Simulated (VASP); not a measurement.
In3As, 4 atoms in the cell. It takes space group Pm-3m (No. 221, cubic). Conventional cell: a = 5.728 Å, b = 5.728 Å, c = 5.728 Å, α = 90.00°, β = 90.00°, γ = 90.00°. Within 3.8 Å of As (site symmetry m-3m) lie 6 In at 2.86 Å. Within 3.8 Å of In (site symmetry 4/mmm) lie 2 As at 2.86 Å. 

- Program: VASP 6.6.1
- Task: single point
- Functional: PBE
- Potentials or basis: VASP PAW PBE potentials, release 64 (As, In_d)
- Cutoff: 500 eV
- k mesh: 4 × 4 × 4
- Occupations: gaussian, width 0.01 eV
- Spin: no spin polarisation
- Dipole correction: no
- Further INCAR settings: ALGO = Normal; EDIFF = 1e-06; NBANDS = 30

Potentials or basis: VASP PAW PBE potentials, release 64 (As, In_d).

Launch:

```bash
$ cat potpaw_PBE.64/As/POTCAR potpaw_PBE.64/In_d/POTCAR > POTCAR
$ mpirun -np 1 vasp_std > vasp.out
```

Hardware: 1 thread of Intel(R) Xeon(R) Processor (Emerald Rapids), with other jobs on the host.

Q: How long does it take, and how much memory?

A: It took 68 s on 1 thread of Intel(R) Xeon(R) Processor (Emerald Rapids), on a shared host, peak memory 0.28 GiB. Counts: scf iterations 16, k points 10.
